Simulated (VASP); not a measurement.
Hf7GeO15 (a cell with a defect) (vacancy hop of O beside Ge), 23 atoms in the cell. The cell holds a defect, 23 atoms: a = 7.471 Å, b = 6.784 Å, c = 7.336 Å, α = 63.75°, β = 65.72°, γ = 61.72°. 

| Property | Result |
| --- | --- |
| Program | VASP 6.6.1 |
| Task | single point |
| Functional | PBE |
| Potentials or basis | VASP PAW PBE potentials, release 64 (Hf_pv, Ge_d, O) |
| Cutoff | 520 eV |
| k mesh | 1 × 1 × 1 |
| Occupations | fermi-dirac, width 0.01 eV |
| Spin | no spin polarisation |
| Dipole correction | no |
| Further INCAR settings | ALGO = Normal; EDIFF = 1e-06; NBANDS = 104 |

Potentials or basis: VASP PAW PBE potentials, release 64 (Hf_pv, Ge_d, O).

Launch:

```bash
$ cat potpaw_PBE.64/Hf_pv/POTCAR potpaw_PBE.64/Ge_d/POTCAR potpaw_PBE.64/O/POTCAR > POTCAR
$ mpirun -np 1 vasp_gam > vasp.out
```

Hardware: 1 thread of Intel(R) Xeon(R) 6975P-C (Granite Rapids) (shared host).

Problem. How long does it take, and how much memory?

Solution. Run time: 50 s on 1 thread of Intel(R) Xeon(R) 6975P-C (Granite Rapids) (shared host), peak memory 0.37 GiB. Counts: scf iterations 16, k points 1.
